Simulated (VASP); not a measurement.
# MnO2 (P-3m1) in VASP: single point with LDA

Aim: the single point of MnO2 with LDA.

All numbers are computed with VASP 6.6.1; they aren't measurements. Logs are shortened: lines on timing, memory, paths and dates and some standing lists are left out, and cuts for length are marked.

### 1 The cell of the first run

It takes space group P-3m1 (No. 164, trigonal). The conventional cell has a = 2.857 Å, b = 2.857 Å, c = 4.601 Å, α = 90.00°, β = 90.00°, γ = 120.00°. Mn (site symmetry -3m) has 6 O at 1.90 Å within 2.5 Å. Within 2.6 Å of O (site symmetry 3m) lie 3 Mn at 1.90 Å and 3 O at 2.51 Å.

### 2 Single point, LDA, collinear spin, ferromagnetic start

File INCAR:

```
SYSTEM = MnO2
PREC = Accurate
ENCUT = 700
EDIFF = 1E-6
ISMEAR = -1
SIGMA = 0.03
LREAL = .FALSE.
LASPH = .TRUE.
NELM = 200
ALGO = Normal
ISIF = 2
LWAVE = .FALSE.
LCHARG = .FALSE.
ISPIN = 2
MAGMOM = 4 0 0
LORBIT = 11
LMAXMIX = 4
NBANDS = 24
GGA_COMPAT = .FALSE.
```

File KPOINTS:

```
regular mesh
0
G
  10 10 6
  0 0 0
```

File POSCAR:

```
MnO2
1.0
    2.8565781804      0.0000000000      0.0000000000
   -1.4282890902      2.4738692722      0.0000000000
    0.0000000000      0.0000000000      4.6013740589
Mn O
1 2
Direct
    0.0000000000      0.0000000000      0.5000000000
    0.6666666667      0.3333333333      0.2937074300
    0.3333333333      0.6666666667      0.7062925700
```

Potentials or basis: VASP PAW LDA potentials, release 64 (Mn_sv, O).

Started as:

```console
$ cat potpaw_LDA.64/Mn_sv/POTCAR potpaw_LDA.64/O/POTCAR > POTCAR
$ mpirun -np 1 vasp_std > vasp.out
```

OUTCAR:

```text
SYSTEM = MnO2
   PREC = Accurate
   ENCUT = 700
   EDIFF = 1E-6
   ISMEAR = -1
   LREAL = .FALSE.
   LASPH = .TRUE.
   NELM = 200
   ISIF = 2
   ISPIN = 2
   LORBIT = 11

 ion  position               nearest neighbor table
   1  0.000  0.000  0.500-   2 1.90   3 1.90   2 1.90   3 1.90   2 1.90   3 1.90
   2  0.667  0.333  0.294-   1 1.90   1 1.90   1 1.90
   3  0.333  0.667  0.706-   1 1.90   1 1.90   1 1.90

  LATTYP: Found a hexagonal cell.
 ALAT       =     2.8565781804
 C/A-ratio  =     1.6107992739

  Lattice vectors:

 A1 = (   2.8565781804,   0.0000000000,   0.0000000000)
 A2 = (  -1.4282890902,   2.4738692722,   0.0000000000)
 A3 = (   0.0000000000,   0.0000000000,   4.6013740589)

Analysis of symmetry for initial positions (statically):
=====================================================================
 Subroutine PRICEL returns:
 Original cell was already a primitive cell.

 Routine SETGRP: Setting up the symmetry group for a
 hexagonal supercell.

 Subroutine GETGRP returns: Found 12 space group operations
 (whereof 12 operations were pure point group operations)
 out of a pool of 24 trial point group operations.

The static configuration has the point symmetry D_3d.

Analysis of symmetry for dynamics (positions and initial velocities):
=====================================================================
 Subroutine PRICEL returns:
 Original cell was already a primitive cell.

 Routine SETGRP: Setting up the symmetry group for a
 hexagonal supercell.

 Subroutine GETGRP returns: Found 12 space group operations
 (whereof 12 operations were pure point group operations)
 out of a pool of 24 trial point group operations.

The dynamic configuration has the point symmetry D_3d.

Analysis of structural, dynamic, and magnetic symmetry:
=====================================================================
 Subroutine PRICEL returns:
 Original cell was already a primitive cell.

 Routine SETGRP: Setting up the symmetry group for a
 hexagonal supercell.

 Subroutine GETGRP returns: Found 12 space group operations
 (whereof 12 operations were pure point group operations)
 out of a pool of 24 trial point group operations.

The overall configuration has the point symmetry D_3d.

 Subroutine INISYM returns: Found 12 space group operations
 (whereof 12 operations are pure point group operations),
 and found     1 'primitive' translations

----------------------------------------------------------------------------------------

                                     Primitive cell

  volume of cell :      32.5170

  direct lattice vectors                    reciprocal lattice vectors
     2.856578180  0.000000000  0.000000000     0.350069187  0.202112539  0.000000000
    -1.428289090  2.473869272  0.000000000     0.000000000  0.404225078  0.000000000
     0.000000000  0.000000000  4.601374059     0.000000000  0.000000000  0.217326387

  length of vectors
     2.856578180  2.856578180  4.601374059     0.404225078  0.404225078  0.217326387

  position of ions in fractional coordinates (direct lattice)
     0.000000000  0.000000000  0.500000000
     0.666666667  0.333333333  0.293707430
     0.333333333  0.666666667  0.706292570

  ion indices of the primitive-cell ions
   primitive index   ion index
                 1           1
                 2           2
                 3           3

----------------------------------------------------------------------------------------

 KPOINTS: regular mesh

Automatic generation of k-mesh.
 Grid dimensions read from file:
 generate k-points for:   10   10    6

 Generating k-lattice:

  Cartesian coordinates                     Fractional coordinates (reciprocal lattice)
     0.035006919  0.020211254  0.000000000     0.100000000  0.000000000  0.000000000
     0.000000000  0.040422508  0.000000000     0.000000000  0.100000000  0.000000000
     0.000000000  0.000000000  0.036221065     0.000000000  0.000000000  0.166666667

  Length of vectors
     0.040422508  0.040422508  0.036221065

  Shift w.r.t. Gamma in fractional coordinates (k-lattice)
     0.000000000  0.000000000  0.000000000

 Subroutine IBZKPT returns following result:
 ===========================================

 Found     72 irreducible k-points:

 Following reciprocal coordinates:
            Coordinates               Weight
  0.000000  0.000000  0.000000      1.000000
  0.100000  0.000000  0.000000      6.000000
  0.200000  0.000000  0.000000      6.000000
  0.300000  0.000000  0.000000      6.000000
  0.400000  0.000000  0.000000      6.000000
  0.500000  0.000000  0.000000      3.000000
[... 16 lines left out ...]
  0.000000  0.400000  0.166667      6.000000
  0.500000  0.000000  0.166667      6.000000
 [... further k-points ...]
   k-points           NKPTS =     72   k-points in BZ     NKDIM =     72   number of bands    NBANDS=     24
   number of dos      NEDOS =    301   number of ions     NIONS =      3
   total plane-waves  NPLWV =  31360
   dimension x,y,z NGX =    28 NGY =   28 NGZ =   40
   dimension x,y,z NGXF=    56 NGYF=   56 NGZF=   80
   ions per type =               1   2
   NGX,Y,Z   is equivalent  to a cutoff of  16.30, 16.30, 14.45 a.u.
   NGXF,Y,Z  is equivalent  to a cutoff of  32.59, 32.59, 28.90 a.u.
 SYSTEM =  MnO2
   PREC   = accura    normal or accurate (medium, high low for compatibility)
   ISTART =      0    job   : 0-new  1-cont  2-samecut
   ICHARG =      2    charge: 1-file 2-atom 10-const
   ISPIN  =      2    spin polarized calculation?
   LNONCOLLINEAR =      F non collinear calculations
   LSORBIT =      F    spin-orbit coupling
   LASPH  =      T    aspherical Exc in radial PAW
   ENCUT  =  700.0 eV  51.45 Ry    7.17 a.u.   6.16  6.16  9.93*2*pi/ulx,y,z
   NELM   =    200;   NELMIN=  2; NELMDL= -5     # of ELM steps
   EDIFF  = 0.1E-05   stopping-criterion for ELM
   LREAL  =      F    real-space projection
   EDIFFG = 0.1E-04   stopping-criterion for IOM
   NSW    =      0    number of steps for IOM
   IBRION =     -1    ionic relax: 0-MD 1-quasi-New 2-CG
   NFREE  =      0    steps in history (QN), initial steepest desc. (CG)
   ISIF   =      2    stress and relaxation
   ISYM   =      2    0-nonsym 1-usesym 2-fastsym
   POTIM  = 0.5000    time-step for ionic-motion
   TEBEG  =    0.0;   TEEND  =   0.0 temperature during run
   PSTRESS=    0.0 pullay stress
   NELECT =      27.0000    total number of electrons
   NUPDOWN=      -1.0000    fix difference up-down
   EMIN   =  10.00;   EMAX   =-10.00  energy-range for DOS
   EFERMI =   0.00;   METHOD = LEGACY
   ISMEAR =    -1;   SIGMA  =   0.03  broadening in eV -4-tet -1-fermi 0-gaus
   EFERMI_NEDOS =   21; number of points for ismear=-14 and -15
   IALGO  =     38    algorithm
   IMIX   =      4    mixing-type and parameters
     AMIX     =   0.40;   BMIX     =  1.00
     AMIX_MAG =   1.60;   BMIX_MAG =  1.00
  volume/ion in A,a.u.               =      10.84        73.15
  Fermi-wavevector in a.u.,A,eV,Ry     =   1.538719  2.907757 32.213913  2.367656
  Thomas-Fermi vector in A             =   2.645048
   LORBIT       =     11    0 simple, 1 ext, 2 COOP (PROOUT), +10 PAW based schemes
   GGA     = CA    functional components
   LHFCALC =     F    Hartree Fock is set to
   AEXX    =    0.0000 exact exchange contribution
   IVDW    =     0    specifies the selected vdW correction
   LEPSILON=     F    determine dielectric tensor
   LRPA    =     F    only Hartree local field effects (RPA)
 spin polarized calculation
  energy-cutoff  :      700.00
  volume of cell :       32.52
 maximum number of plane-waves:      1387
 NGX is ok and might be reduce to    28

 number of electron      26.9999998 magnetization       3.0005930

 Free energy of the ion-electron system (eV)
  ---------------------------------------------------
  ext. energy  EPLUGINS =         0.00000000
  ---------------------------------------------------
  free energy    TOTEN  =       -26.27599876 eV

  energy without entropy =      -26.27596660  energy(sigma->0) =      -26.27598268

 E-fermi :   4.4346     XC(G=0): -11.4825

 val. band max:        4.2732706295   @ k =   0.1000   0.0000   0.5000
 cond. band min:       4.5972461236   @ k =   0.0000   0.0000   0.5000
 fundamental gap:      0.3239754941
 Fermi energy:         4.4346121423

 spin component 1

 k-point     1 :       0.0000    0.0000    0.0000
  band No.  band energies     occupation
      1     -76.4804      1.00000
      2     -45.6229      1.00000
      3     -45.6229      1.00000
      4     -45.5945      1.00000
      5     -15.3718      1.00000
      6     -12.9601      1.00000
[... 16 lines left out ...]
     23      25.9858      0.00000
     24      27.4426      0.00000

 k-point     2 :       0.1000    0.0000    0.0000
  band No.  band energies     occupation
      1     -76.4785      1.00000
      2     -45.6394      1.00000
      3     -45.6266      1.00000
      4     -45.5917      1.00000
      5     -15.2389      1.00000
      6     -13.0015      1.00000
[... 16 lines left out ...]
     23      24.5863      0.00000
     24      27.6563      0.00000

 k-point     3 :       0.2000    0.0000    0.0000
  band No.  band energies     occupation
      1     -76.4735      1.00000
      2     -45.6825      1.00000
      3     -45.6363      1.00000
      4     -45.5845      1.00000
      5     -14.8744      1.00000
      6     -13.1118      1.00000
[... 16 lines left out ...]
     23      24.4891      0.00000
     24      25.3781      0.00000
[... 514 lines left out ...]
 k-point    23 :       0.0000    0.4000    0.1667
  band No.  band energies     occupation
      1     -76.4624      1.00000
      2     -45.7781      1.00000
      3     -45.6580      1.00000
      4     -45.5685      1.00000
      5     -13.9311      1.00000
      6     -13.3787      1.00000
[... 16 lines left out ...]
     23      21.6446      0.00000
     24      24.5789      0.00000

 k-point    24 :       0.5000    0.0000    0.1667
  band No.  band energies     occupation
      1     -76.4605      1.00000
      2     -45.7943      1.00000
      3     -45.6617      1.00000
      4     -45.5658      1.00000
      5     -13.7028      1.00000
      6     -13.4754      1.00000
[... 16 lines left out ...]
     23      21.8406      0.00000
     24      24.3762      0.00000

 [... further k-points ...]

 spin component 2

 k-point     1 :       0.0000    0.0000    0.0000
  band No.  band energies     occupation
      1     -73.5545      1.00000
      2     -42.8327      1.00000
      3     -42.8327      1.00000
      4     -42.6765      1.00000
      5     -15.1575      1.00000
      6     -12.7880      1.00000
[... 16 lines left out ...]
     23      26.3482      0.00000
     24      28.2366      0.00000

 k-point     2 :       0.1000    0.0000    0.0000
  band No.  band energies     occupation
      1     -73.5523      1.00000
      2     -42.8521      1.00000
      3     -42.8369      1.00000
      4     -42.6731      1.00000
      5     -15.0251      1.00000
      6     -12.8257      1.00000
[... 16 lines left out ...]
     23      25.1998      0.00000
     24      28.3899      0.00000

 k-point     3 :       0.2000    0.0000    0.0000
  band No.  band energies     occupation
      1     -73.5467      1.00000
      2     -42.9029      1.00000
      3     -42.8481      1.00000
      4     -42.6641      1.00000
      5     -14.6626      1.00000
      6     -12.9273      1.00000
[... 16 lines left out ...]
     23      25.1359      0.00000
     24      25.7162      0.00000
[... 514 lines left out ...]
 k-point    23 :       0.0000    0.4000    0.1667
  band No.  band energies     occupation
      1     -73.5340      1.00000
      2     -43.0152      1.00000
      3     -42.8731      1.00000
      4     -42.6441      1.00000
      5     -13.7256      1.00000
      6     -13.1814      1.00000
[... 16 lines left out ...]
     23      22.3613      0.00000
     24      25.1429      0.00000

 k-point    24 :       0.5000    0.0000    0.1667
  band No.  band energies     occupation
      1     -73.5319      1.00000
      2     -43.0342      1.00000
      3     -42.8774      1.00000
      4     -42.6407      1.00000
      5     -13.4931      1.00000
      6     -13.2825      1.00000
[... 16 lines left out ...]
     23      22.3738      0.00000
     24      24.8992      0.00000

 [... further k-points ...]

------------------------ aborting loop because EDIFF is reached ----------------------------------------

  FORCE on cell =-STRESS in cart. coord.  units (eV):
  Direction    XX          YY          ZZ          XY          YZ          ZX
  --------------------------------------------------------------------------------------
  -------------------------------------------------------------------------------------
  Total       -2.0063714     -2.0063714     -1.2838589      0.0000000     -0.0000000      0.0000000
  in kB      -98.8579280    -98.8579280    -63.2582938      0.0000000     -0.0000000      0.0000000
  external PRESSURE =     -86.9913833 kB  Pullay stress =       0.0000000 kB

 VOLUME and BASIS-vectors are now :
 -----------------------------------------------------------------------------
  energy-cutoff  :      700.00
  volume of cell :       32.52
      direct lattice vectors                 reciprocal lattice vectors
     2.856578180  0.000000000  0.000000000     0.350069187  0.202112539  0.000000000
    -1.428289090  2.473869272  0.000000000     0.000000000  0.404225078  0.000000000
     0.000000000  0.000000000  4.601374059     0.000000000  0.000000000  0.217326387

 POSITION                                       TOTAL-FORCE (eV/Angst)
 -----------------------------------------------------------------------------------
      0.00000      0.00000      2.30069         0.000000      0.000000      0.000000
      1.42829      0.82462      1.35146        -0.000000      0.000000      0.529787
     -0.00000      1.64925      3.24992         0.000000      0.000000     -0.529787
 -----------------------------------------------------------------------------------
    total drift:                                0.000000     -0.000000     -0.000000

  FREE ENERGIE OF THE ION-ELECTRON SYSTEM (eV)
  ---------------------------------------------------
  free  energy   TOTEN  =       -26.2759987575 eV

  energy  without entropy=      -26.2759665960  energy(sigma->0) =      -26.27598268

 total charge

# of ion       s       p       d       tot
------------------------------------------
    1        2.207   6.112   4.485  12.805
    2        1.566   3.396   0.000   4.962
    3        1.566   3.396   0.000   4.962
--------------------------------------------------
tot          5.340  12.905   4.485  22.730

 magnetization (x)

# of ion       s       p       d       tot
------------------------------------------
    1        0.021   0.016   2.638   2.676
    2        0.004   0.057   0.000   0.061
    3        0.004   0.057   0.000   0.061
--------------------------------------------------
tot          0.029   0.129   2.638   2.797
```

It took 3.7 min on 1 thread of Intel Xeon Platinum 8259CL at 2.50GHz (Skylake/Cascade Lake), shared host; peak memory 0.24 GiB.

Results:

```yaml
Free_energy: -26.2760 eV
Pressure: -8.7 GPa
Largest_force: 0.530 eV/Å
Band_gap_on_the_k_mesh: 0.32 eV (least direct gap 0.36 eV)
Net_moment: 3.00 μB per cell
Site_moments: Mn +2.68; O +0.06 μB
Valence_electrons_inside_the_program's_atomic_spheres: Mn 12.80; O 4.96
```

Forces on the atoms (eV/Å):
```
Mn   0.000  0.000  0.000
O    0.000  0.000  0.530
O    0.000  0.000 -0.530
```

Levels at points of the mesh, in eV from the valence-band top:
Spin up:
```
           k point  band 13  band 14  band 15  band 16  band 17  band 18
(0.00, 0.00, 0.00)    -1.69    -1.43    -0.36     2.64     2.64     6.72
(0.50, 0.00, 0.00)    -1.77    -1.76    -0.97     1.93     2.55    11.25
(0.00, 0.00, 0.50)    -1.74    -1.74    -0.04     2.70     2.70     8.74
(0.50, 0.00, 0.50)    -1.81    -1.77    -1.08     1.94     2.46    10.44
```
Spin down:
```
           k point  band 9  band 10  band 11  band 12  band 13  band 14  band 15  band 16
(0.00, 0.00, 0.00)   -5.30    -1.55    -1.55    -1.23     0.33     0.33     1.99     4.02
(0.50, 0.00, 0.00)   -4.46    -3.44    -3.05    -2.51     0.70     1.10     1.43     3.50
(0.00, 0.00, 0.50)   -4.85    -2.63    -1.59    -1.59     0.32     0.32     2.14     4.07
(0.50, 0.00, 0.50)   -4.53    -3.26    -2.95    -1.83     0.66     1.09     1.41     3.49
```

Caveat: the cell stands under tension; a cell with one magnetic atom can't hold antiferromagnetic order, which such compounds often take. A k mesh can miss the band edges.
